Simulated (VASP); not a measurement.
A run of VASP 6.6.1 is set up as follows.

Contents of INCAR:

```
ALGO = Normal
DIPOL = 0.5 0.5 0.335
EDIFF = 1E-6
EDIFFG = -0.025
ENCUT = 520
GGA = PS
IBRION = 2
IDIPOL = 3
ISIF = 2
ISMEAR = 0
LASPH = True
LCHARG = False
LDIPOL = True
LREAL = False
LWAVE = False
NELM = 100
NSW = 36
PREC = Accurate
SIGMA = 0.1
```

KPOINTS

```
k-points
0
Gamma
  8 5 1
```

POSCAR

```
Mg4H
1.0
    3.1881999939      0.0000000000      0.0000000000
    0.0000000000      5.1084658709      0.0000000000
    0.0000000000      0.0000000000     19.1358427726
Mg H
4 1
Selective dynamics
Direct
    0.0000000000      0.7500000000      0.2090318178  F F F
    0.5000000000      0.2500000000      0.2571276385  F F F
    0.5000000000      0.7500000000      0.3576109084  F F F
    0.0000000000      0.2500000000      0.3990335238  F F F
    0.5000000000      0.7500000000      0.4529160106  F F T
```

Potentials or basis: VASP PAW PBE potentials, release 64 (Mg, H).

Command:

```sh
$ cat potpaw_PBE.64/Mg/POTCAR potpaw_PBE.64/H/POTCAR > POTCAR
$ mpirun -np 1 vasp_std > vasp.out
```

Problem. What does it give for the band gap on the k mesh?

Solution. Zero (an odd number of electrons rules out a gap without spin polarisation).

Problem. Predict the energy gained by relaxing.

Solution. 0.1 meV/atom.

Final structure:
```cif
data_structure
_symmetry_space_group_name_H-M 'P 1'
_symmetry_Int_Tables_number 1
_cell_length_a 3.1882
_cell_length_b 5.1085
_cell_length_c 19.1358
_cell_angle_alpha 90.000
_cell_angle_beta 90.000
_cell_angle_gamma 90.000
_cell_volume 311.66
loop_
_atom_site_label
_atom_site_type_symbol
_atom_site_fract_x
_atom_site_fract_y
_atom_site_fract_z
_atom_site_occupancy
Mg1 Mg 0.00000 0.75000 0.20903 1
Mg2 Mg 0.50000 0.25000 0.25713 1
Mg3 Mg 0.50000 0.75000 0.35761 1
Mg4 Mg 0.00000 0.25000 0.39903 1
H1 H 0.50000 0.75000 0.45218 1
```

Cost: the PBEsol relaxation behind this (5 atoms in its input) took 85 s (wall time) on one MPI rank of Intel Xeon Platinum 8259CL (Skylake/Cascade Lake). The host was shared with other jobs, which can slow a run.
